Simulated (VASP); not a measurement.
Ga2AsN: single point with PBEsol

The system is Ga2AsN.

```
CELL_PARAMETERS angstrom
3.58303 0.00000 0.00000
-1.79151 3.10299 0.00000
0.00000 0.00000 6.00454
ATOMIC_POSITIONS crystal
N 0.66667 0.33333 0.99843
As 0.33333 0.66667 0.49332
Ga 0.66667 0.33333 0.67361
Ga 0.33333 0.66667 0.08464
```

- Program: VASP 6.6.1
- Task: single point
- Functional: PBEsol
- Potentials or basis: VASP PAW PBE potentials, release 64 (N, As, Ga_d)
- Cutoff: 600 eV
- k mesh: 6 × 6 × 4
- Occupations: methfessel-paxton, width 0.5 eV
- Spin: no spin polarisation
- Dipole correction: no
- Further INCAR settings: ALGO = Normal; EDIFF = 1e-06; NBANDS = 26

* Pressure: -0.1 GPa
* Largest force: 0.199 eV/Å
* Band gap on the k mesh: zero (bands 18 and 19 overlap by 0.58 eV)

Forces in eV/Å, atoms in the order of the input:
```
N    0.000  0.000  0.063
As   0.000  0.000 -0.111
Ga   0.000  0.000  0.199
Ga   0.000  0.000 -0.151
```

Stress tensor (GPa, compression positive):
```
-0.29  0.00  0.00
 0.00 -0.29  0.00
 0.00  0.00  0.35
```

Levels at points of the mesh, in eV from the Fermi level:
| k point | band 15 | band 16 | band 17 | band 18 | band 19 | band 20 | band 21 | band 22 |
| --- | --- | --- | --- | --- | --- | --- | --- | --- |
| (0.00, 0.00, 0.00) | -3.02 | -1.91 | -1.67 | 0.33 | 0.33 | 3.09 | 4.82 | 4.82 |
| (0.50, 0.00, 0.00) | -5.34 | -4.14 | -3.57 | -1.40 | 0.98 | 2.33 | 2.98 | 4.96 |
| (0.00, 0.00, 0.50) | -2.96 | -2.96 | 0.07 | 0.20 | 0.20 | 3.19 | 3.88 | 5.27 |
| (0.50, 0.00, 0.50) | -3.98 | -3.77 | -2.79 | -1.77 | 0.66 | 1.67 | 2.82 | 3.54 |

It took 61 s on 1 thread of Intel Xeon 8481C (shared host), peak memory 0.22 GiB.

Caveat: semilocal functionals underestimate gaps, and a narrow one can read as zero; the PAW data sets were made with another functional, which shifts forces and pressure a little.
